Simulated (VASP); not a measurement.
Here is a VASP 6.6.1 calculation.

Contents of INCAR:

```
PREC = Accurate ; ENCUT = 500
EDIFF = 1E-6 ; ISMEAR = 0
SIGMA = 0.1 ; LREAL = F
LASPH = T ; NELM = 120
ALGO = Normal ; ISIF = 2
LWAVE = F ; LCHARG = F
GGA = PE ; NBANDS = 25
GGA_COMPAT = F
```

File KPOINTS:

```
regular mesh
0
Gamma
  4 4 4
```

File POSCAR:

```
Na2PbSe
1.0
    4.0312529289      0.0000000000      0.0000000000
    0.0000000000      4.0312529289      0.0000000000
    0.0000000000      0.0000000000      6.3782584761
Na Pb Se
2 1 1
Direct
    0.0000000000      0.0000000000      0.2865584254
    0.0000000000      0.0000000000      0.7134415746
    0.5000000000      0.5000000000      0.0000000000
    0.5000000000      0.5000000000      0.5000000000
```

Potentials or basis: VASP PAW PBE potentials, release 64 (Na_pv, Pb_d, Se).

Run with:

```sh
$ cat potpaw_PBE.64/Na_pv/POTCAR potpaw_PBE.64/Pb_d/POTCAR potpaw_PBE.64/Se/POTCAR > POTCAR
$ mpirun -np 1 vasp_std > vasp.out
```

Estimate the band gap on the k mesh.

zero (bands 17 and 18 overlap by 3.19 eV).

Predict the pressure.

0.0 GPa.

Predict the largest force.

0.015 eV/Å.

Stress tensor (GPa, compression positive):
```
-0.05  0.00  0.00
 0.00 -0.05  0.00
 0.00  0.00  0.19
```

Caveat: the k points lie up to 0.39 Å⁻¹ apart, too coarse for converged energies and pressures of a metal; spin-orbit coupling is left out, which moves the levels of the heavy elements.

Time and hardware: the PBE single point behind this (4 atoms in its input) took 39 s (wall time) on one MPI rank of Intel Xeon 8481C. The host was shared with other jobs.
